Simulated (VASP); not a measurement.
# B3Pb (Pm-3m) in VASP: further runs

B3Pb is run at these levels: r2SCAN; tasks: single point, relaxation of cell and atoms.

Program: VASP 6.6.1. These are calculated values, not measurements. Logs are shortened: lines on timing, memory, paths and dates and some standing lists are left out, and cuts for length are marked.

### 1 The cell of the first run

Symmetry: Pm-3m, No. 221, cubic system. The conventional cell has a = 3.663 Å, b = 3.663 Å, c = 3.663 Å, α = 90.00°, β = 90.00°, γ = 90.00°. Within 3.4 Å of B (site symmetry 4/mmm) lie 8 B at 2.59 Å and 4 Pb at 2.59 Å. Pb (site symmetry m-3m) has 12 B at 2.59 Å within 3.4 Å.

### 2 Single point, r2SCAN

The input, POSCAR:

```
B3Pb
1.0
    3.6626182984      0.0000000000      0.0000000000
    0.0000000000      3.6626182984      0.0000000000
    0.0000000000      0.0000000000      3.6626182984
B Pb
3 1
Direct
    0.0000000000      0.5000000000      0.5000000000
    0.5000000000      0.0000000000      0.5000000000
    0.5000000000      0.5000000000      0.0000000000
    0.0000000000      0.0000000000      0.0000000000
```

The input, INCAR.step1:

```
PREC     = Accurate       # precision mode
ENCUT    = 520            # plane-wave cutoff, eV
ISMEAR   = 0              # smearing method
SIGMA    = 0.1            # smearing width, eV
LREAL    = False          # projectors in reciprocal space
LASPH    = True           # aspherical terms in the spheres
NELM     = 100            # most SCF steps
NBANDS   = 20             # bands
GGA      = PE             # functional
ALGO     = Normal         # electronic algorithm
EDIFF    = 1E-4           # SCF threshold, eV
LWAVE    = True           # write WAVECAR
LCHARG   = False          # write CHGCAR
```

The input, INCAR.step2:

```
PREC     = Accurate       # precision mode
ENCUT    = 520            # plane-wave cutoff, eV
EDIFF    = 1E-6           # SCF threshold, eV
ISMEAR   = 0              # smearing method
SIGMA    = 0.1            # smearing width, eV
LREAL    = False          # projectors in reciprocal space
LASPH    = True           # aspherical terms in the spheres
NELM     = 100            # most SCF steps
ALGO     = Normal         # electronic algorithm
ISIF     = 2              # what is computed and relaxed
LWAVE    = False          # write WAVECAR
LCHARG   = True           # write CHGCAR
METAGGA  = R2SCAN         # meta-GGA
LMIXTAU  = True         
LELF     = True           # ELF
LVHAR    = True         
NBANDS   = 20             # bands
ISTART   = 1
```

The input, KPOINTS:

```
Automatic mesh
0
Gamma
  6 6 6
```

Potentials or basis: VASP PAW PBE potentials, release 64 (B, Pb_d).

Launch:

```sh
$ cat potpaw_PBE.64/B/POTCAR potpaw_PBE.64/Pb_d/POTCAR > POTCAR
$ cp INCAR.step1 INCAR
$ mpirun -np 1 vasp_std > vasp.out
$ cp INCAR.step2 INCAR
$ mpirun -np 1 vasp_std > vasp.out
```

OUTCAR:

```text
PREC = Accurate
   ENCUT = 520
   EDIFF = 1E-6
   ISMEAR = 0
   LREAL = False
   LASPH = True
   NELM = 100
   ISIF = 2
   METAGGA = R2SCAN
   ISTART = 1

 ion  position               nearest neighbor table
   1  0.000  0.500  0.500-   4 2.59   4 2.59   4 2.59   4 2.59
   2  0.500  0.000  0.500-   4 2.59   4 2.59   4 2.59   4 2.59
   3  0.500  0.500  0.000-   4 2.59   4 2.59   4 2.59   4 2.59
   4  0.000  0.000  0.000-   1 2.59   2 2.59   3 2.59   1 2.59   2 2.59   1 2.59   3 2.59   1 2.59
                             2 2.59   3 2.59   2 2.59   3 2.59

  LATTYP: Found a simple cubic cell.
 ALAT       =     3.6626182984

  Lattice vectors:

 A1 = (   3.6626182984,   0.0000000000,   0.0000000000)
 A2 = (   0.0000000000,   3.6626182984,   0.0000000000)
 A3 = (   0.0000000000,   0.0000000000,   3.6626182984)

Analysis of symmetry for initial positions (statically):
=====================================================================
 Subroutine PRICEL returns:
 Original cell was already a primitive cell.

 Routine SETGRP: Setting up the symmetry group for a
 simple cubic supercell.

 Subroutine GETGRP returns: Found 48 space group operations
 (whereof 48 operations were pure point group operations)
 out of a pool of 48 trial point group operations.

The static configuration has the point symmetry O_h .

Analysis of symmetry for dynamics (positions and initial velocities):
=====================================================================
 Subroutine PRICEL returns:
 Original cell was already a primitive cell.

 Routine SETGRP: Setting up the symmetry group for a
 simple cubic supercell.

 Subroutine GETGRP returns: Found 48 space group operations
 (whereof 48 operations were pure point group operations)
 out of a pool of 48 trial point group operations.

The dynamic configuration has the point symmetry O_h .

 Subroutine INISYM returns: Found 48 space group operations
 (whereof 48 operations are pure point group operations),
 and found     1 'primitive' translations

----------------------------------------------------------------------------------------

                                     Primitive cell

  volume of cell :      49.1332

  direct lattice vectors                    reciprocal lattice vectors
     3.662618298  0.000000000  0.000000000     0.273028724  0.000000000  0.000000000
     0.000000000  3.662618298  0.000000000     0.000000000  0.273028724  0.000000000
[... 84 lines left out ...]
   EDIFF  = 0.1E-05   stopping-criterion for ELM
   LREAL  =      F    real-space projection
   EDIFFG = 0.1E-04   stopping-criterion for IOM
   NSW    =      0    number of steps for IOM
   IBRION =     -1    ionic relax: 0-MD 1-quasi-New 2-CG
   NFREE  =      0    steps in history (QN), initial steepest desc. (CG)
   ISIF   =      2    stress and relaxation
   ISYM   =      2    0-nonsym 1-usesym 2-fastsym
   POTIM  = 0.5000    time-step for ionic-motion
   TEBEG  =    0.0;   TEEND  =   0.0 temperature during run
   PSTRESS=    0.0 pullay stress
   NELECT =      23.0000    total number of electrons
   NUPDOWN=      -1.0000    fix difference up-down
   EMIN   =  10.00;   EMAX   =-10.00  energy-range for DOS
   EFERMI =   0.00;   METHOD = LEGACY
   ISMEAR =     0;   SIGMA  =   0.10  broadening in eV -4-tet -1-fermi 0-gaus
   EFERMI_NEDOS =   21; number of points for ismear=-14 and -15
   IALGO  =     38    algorithm
   IMIX   =      4    mixing-type and parameters
     AMIX     =   0.40;   BMIX     =  1.00
     AMIX_MAG =   1.60;   BMIX_MAG =  1.00
  volume/ion in A,a.u.               =      12.28        82.89
  Fermi-wavevector in a.u.,A,eV,Ry     =   1.271137  2.402101 21.984157  1.615790
  Thomas-Fermi vector in A             =   2.404087
   LORBIT       =      0    0 simple, 1 ext, 2 COOP (PROOUT), +10 PAW based schemes
   METAGGA = R2SCAN    functional components
   LHFCALC =     F    Hartree Fock is set to
   AEXX    =    0.0000 exact exchange contribution
   IVDW    =     0    specifies the selected vdW correction
   LEPSILON=     F    determine dielectric tensor
   LRPA    =     F    only Hartree local field effects (RPA)
 non-spin polarized calculation
 Gauss-broadening in eV      SIGMA  =   0.10
  energy-cutoff  :      520.00
  volume of cell :       49.13
 maximum number of plane-waves:      1357
 NGX is ok and might be reduce to    28

 number of electron      22.9999995 magnetization

 Free energy of the ion-electron system (eV)
  ---------------------------------------------------
  ext. energy  EPLUGINS =         0.00000000
  ---------------------------------------------------
  free energy    TOTEN  =       -68.24335321 eV

  energy without entropy =      -68.23265604  energy(sigma->0) =      -68.23800462

 E-fermi :   8.1648     XC(G=0): -12.4536

 val. band max:        8.1485267306   @ k =   0.3333   0.3333   0.3333
 cond. band min:       8.1771088376   @ k =   0.5000   0.1667   0.0000
 fundamental gap:      0.0285821069
 Fermi energy:         8.1647624366

 k-point     1 :       0.0000    0.0000    0.0000
  band No.  band energies     occupation
      1      -9.9529      2.00000
      2      -9.9529      2.00000
      3      -9.6832      2.00000
      4      -9.6832      2.00000
      5      -9.6832      2.00000
      6      -7.0594      2.00000
[... 449 lines left out ...]
     19      21.6530      0.00000
     20      21.6530      0.00000

------------------------ aborting loop because EDIFF is reached ----------------------------------------

  FORCE on cell =-STRESS in cart. coord.  units (eV):
  Direction    XX          YY          ZZ          XY          YZ          ZX
  --------------------------------------------------------------------------------------
  -------------------------------------------------------------------------------------
  Total        2.8881977      2.8881977      2.8881977      0.0000000     -0.0000000     -0.0000000
  in kB       94.1808300     94.1808300     94.1808300      0.0000000     -0.0000000     -0.0000000
  external PRESSURE =      94.1808300 kB  Pullay stress =       0.0000000 kB

 VOLUME and BASIS-vectors are now :
 -----------------------------------------------------------------------------
  energy-cutoff  :      520.00
  volume of cell :       49.13
      direct lattice vectors                 reciprocal lattice vectors
     3.662618298  0.000000000  0.000000000     0.273028724  0.000000000  0.000000000
     0.000000000  3.662618298  0.000000000     0.000000000  0.273028724  0.000000000
     0.000000000  0.000000000  3.662618298     0.000000000  0.000000000  0.273028724

 POSITION                                       TOTAL-FORCE (eV/Angst)
 -----------------------------------------------------------------------------------
      0.00000      1.83131      1.83131         0.000000      0.000000      0.000000
      1.83131      0.00000      1.83131         0.000000      0.000000      0.000000
      1.83131      1.83131      0.00000         0.000000      0.000000      0.000000
      0.00000      0.00000      0.00000         0.000000      0.000000      0.000000
 -----------------------------------------------------------------------------------
    total drift:                               -0.000000     -0.000000     -0.000000

  FREE ENERGIE OF THE ION-ELECTRON SYSTEM (eV)
  ---------------------------------------------------
  free  energy   TOTEN  =       -68.2433532077 eV

  energy  without entropy=      -68.2326560408  energy(sigma->0) =      -68.23800462
```

OUTCAR.step1:

```text
PREC = Accurate
   ENCUT = 520
   ISMEAR = 0
   LREAL = False
   LASPH = True
[... 682 lines left out ...]
      0.00000      1.83131      1.83131         0.000000      0.000000      0.000000
      1.83131      0.00000      1.83131         0.000000      0.000000      0.000000
      1.83131      1.83131      0.00000         0.000000      0.000000      0.000000
      0.00000      0.00000      0.00000         0.000000      0.000000      0.000000
 -----------------------------------------------------------------------------------
    total drift:                                0.000000     -0.000000     -0.000000

  FREE ENERGIE OF THE ION-ELECTRON SYSTEM (eV)
  ---------------------------------------------------
  free  energy   TOTEN  =       -13.9914584666 eV

  energy  without entropy=      -13.9787787047  energy(sigma->0) =      -13.98511859
```

It took 90 s on 1 thread of Oxide Virtual Turin-like, shared host; peak memory 0.14 GiB.

What came out:

| Item | Value |
| --- | --- |
| Free energy | -68.2434 eV |
| Pressure | 9.4 GPa |
| Band gap on the k mesh | zero (an odd number of electrons rules out a gap without spin polarisation) |

Caveat: the cell stands under pressure; the PAW data sets were made with another functional, which shifts forces and pressure a little; spin-orbit coupling is left out, which moves the levels of the heavy elements; an odd number of electrons without spin polarisation forces a metal; a magnetic or distorted state may lie lower.

### 3 Single point, r2SCAN

This run uses another cell than the first one, of 13.49 Å³/atom.

The input, POSCAR:

```
B3Pb
1.0
    3.7784563903      0.0000000000      0.0000000000
    0.0000000000      3.7784563903      0.0000000000
    0.0000000000      0.0000000000      3.7784563903
B Pb
3 1
Direct
    0.0000000000      0.5000000000      0.5000000000
    0.5000000000      0.0000000000      0.5000000000
    0.5000000000      0.5000000000      0.0000000000
    0.0000000000      0.0000000000      0.0000000000
```

The input, INCAR.step1:

```
SYSTEM = B3Pb
PREC = Accurate ; ENCUT = 520
ISMEAR = 0 ; SIGMA = 0.1
LREAL = .FALSE. ; LASPH = .TRUE.
NELM = 100 ; NBANDS = 20
GGA = PE ; ALGO = Normal
EDIFF = 1E-4 ; LWAVE = .TRUE.
LCHARG = .FALSE.
```

The input, INCAR.step2:

```
SYSTEM = B3Pb
PREC = Accurate ; ENCUT = 520
EDIFF = 1E-6 ; ISMEAR = 0
SIGMA = 0.1 ; LREAL = .FALSE.
LASPH = .TRUE. ; NELM = 100
ALGO = Normal ; ISIF = 2
LWAVE = .FALSE. ; LCHARG = .TRUE.
METAGGA = R2SCAN ; LMIXTAU = .TRUE.
LELF = .TRUE. ; LVHAR = .TRUE.
NBANDS = 20 ; ISTART = 1
```

The input, KPOINTS:

```
Automatic mesh
0
G
  6 6 6
  0 0 0
```

Potentials or basis: VASP PAW PBE potentials, release 64 (B, Pb_d).

Launch:

```sh
$ cat potpaw_PBE.64/B/POTCAR potpaw_PBE.64/Pb_d/POTCAR > POTCAR
$ cp INCAR.step1 INCAR
$ mpirun -np 1 vasp_std > vasp.out
$ cp INCAR.step2 INCAR
$ mpirun -np 1 vasp_std > vasp.out
```

It took 58 s on 1 thread of Oxide Virtual Turin-like, shared host; peak memory 0.14 GiB.

It converged, with:

| Property | Result |
| --- | --- |
| Free energy | -68.3793 eV |
| Pressure | 0.3 GPa |
| Band gap on the k mesh | zero (an odd number of electrons rules out a gap without spin polarisation) |

Levels at points of the mesh, in eV from the Fermi level:
```csv
k point,band 7,band 8,band 9,band 10,band 11,band 12,band 13,band 14,band 15,band 16
"(0.00, 0.00, 0.00)",-4.09,-4.09,-4.09,-2.77,-2.77,-2.51,2.41,2.41,2.41,4.99
"(0.50, 0.00, 0.00)",-10.64,-2.39,-1.54,-1.37,-1.37,-1.07,-1.07,0.92,1.55,5.23
"(0.50, 0.50, 0.00)",-8.47,-8.47,-7.34,1.04,1.04,1.07,1.07,1.09,1.28,2.08
"(0.50, 0.50, 0.50)",-5.88,-5.88,-5.88,-5.50,-5.50,-5.50,-4.84,5.90,5.90,5.90
```

Caveat: the PAW data sets were made with another functional, which shifts forces and pressure a little; spin-orbit coupling is left out, which moves the levels of the heavy elements; an odd number of electrons without spin polarisation forces a metal; a magnetic or distorted state may lie lower.

### 4 Single point, r2SCAN

This run uses another cell than the first one, of 13.59 Å³/atom.

The input, POSCAR:

```
B3Pb
1.0
    3.7880930907      0.0000000000      0.0000000000
    0.0000000000      3.7880930907      0.0000000000
    0.0000000000      0.0000000000      3.7880930907
B Pb
3 1
Direct
    0.0000000000      0.5000000000      0.5000000000
    0.5000000000      0.0000000000      0.5000000000
    0.5000000000      0.5000000000      0.0000000000
    0.0000000000      0.0000000000      0.0000000000
```

The input, INCAR.step1:

```
SYSTEM = B3Pb
ALGO = Normal
EDIFF = 1E-4
ENCUT = 520
GGA = PE
ISMEAR = 0
LASPH = .True.
LCHARG = .False.
LREAL = .False.
LWAVE = .True.
NBANDS = 20
NELM = 60
PREC = Accurate
SIGMA = 0.1
```

The input, INCAR.step2:

```
SYSTEM = B3Pb
ALGO = Normal
EDIFF = 1E-7
ENCUT = 520
ISIF = 2
ISMEAR = 0
ISTART = 1
LASPH = .True.
LCHARG = .True.
LELF = .True.
LMIXTAU = .True.
LREAL = .False.
LVHAR = .True.
LWAVE = .False.
METAGGA = R2SCAN
NBANDS = 20
NELM = 60
PREC = Accurate
SIGMA = 0.1
```

The input, KPOINTS:

```
k-points
0
Gamma
  12 12 12
  0 0 0
```

Launch:

```sh
$ cat potpaw_PBE.64/B/POTCAR potpaw_PBE.64/Pb_d/POTCAR > POTCAR
$ cp INCAR.step1 INCAR
$ mpirun -np 1 vasp_std > vasp.out
$ cp INCAR.step2 INCAR
$ mpirun -np 1 vasp_std > vasp.out
```

Run time: 3.2 min. Hardware: 1 thread of Oxide Virtual Turin-like, shared host; peak memory 0.19 GiB.

It converged, with:

```
Free energy            : -68.3818 eV
Pressure               : 0.2 GPa
Band gap on the k mesh : zero (an odd number of electrons rules out a gap without spin polarisation)
```

Levels at points of the mesh, in eV from the Fermi level:
| k point | band 8 | band 9 | band 10 | band 11 | band 12 | band 13 | band 14 | band 15 |
| --- | --- | --- | --- | --- | --- | --- | --- | --- |
| (0.00, 0.00, 0.00) | -4.01 | -4.01 | -2.75 | -2.75 | -2.50 | 2.44 | 2.44 | 2.44 |
| (0.50, 0.00, 0.00) | -2.38 | -1.55 | -1.31 | -1.31 | -1.02 | -1.02 | 0.96 | 1.60 |
| (0.50, 0.50, 0.00) | -8.39 | -7.28 | 1.07 | 1.07 | 1.11 | 1.11 | 1.13 | 1.29 |
| (0.50, 0.50, 0.50) | -5.79 | -5.79 | -5.46 | -5.46 | -5.46 | -4.76 | 5.90 | 5.90 |

Caveat: the PAW data sets were made with another functional, which shifts forces and pressure a little; spin-orbit coupling is left out, which moves the levels of the heavy elements; an odd number of electrons without spin polarisation forces a metal; a magnetic or distorted state may lie lower.

(Continued in part 2 of 2.)

The gap in the log of VASP goes by the Fermi energy; the results here count the filled bands.